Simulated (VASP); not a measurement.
Crystal: Li.

```
CELL_PARAMETERS angstrom
-1.75465 1.75465 1.75465
1.75465 -1.75465 1.75465
1.75465 1.75465 -1.75465
ATOMIC_POSITIONS crystal
Li 0.00000 0.00000 0.00000
```

- Program: VASP 6.6.1
- Task: relaxation of volume and atoms at fixed shape
- Functional: PBE
- Potentials or basis: VASP PAW PBE potentials, release 64 (Li_sv)
- Cutoff: 750 eV
- k mesh: 9 × 9 × 9
- Occupations: fermi-dirac, width 0.05 eV
- Spin: no spin polarisation

At the start: pressure -0.9 GPa; volume 21.61 Å³/atom.

Where does the relaxation end?

Over 3 steps the energy falls by 4.4 meV/atom and the volume is 20.28 Å³/atom (-6.2 %); space group Im-3m (No. 229, to 0.1 Å) before and after.

The path:
```tsv
step	energy change (eV)	largest force (eV/Å)	pressure (GPa)	volume (Å³)
1	0.0000	0.0000	-0.92	21.61
2	-0.0020	0.0000	-0.70	21.22
3	-0.0044	0.0000	-0.09	20.28
```

Final structure:
```
Li
1.0
    -1.71790    1.71790    1.71790
     1.71790   -1.71790    1.71790
     1.71790    1.71790   -1.71790
Li
1
Cartesian
  0.0000 0.0000 0.0000
```

Timing: the PBE cell relaxation behind this needed 15 s of wall time on one MPI rank of Intel Xeon 8481C. The command was `mpirun -np 1 vasp_std > vasp.out`. The host was shared with other jobs.
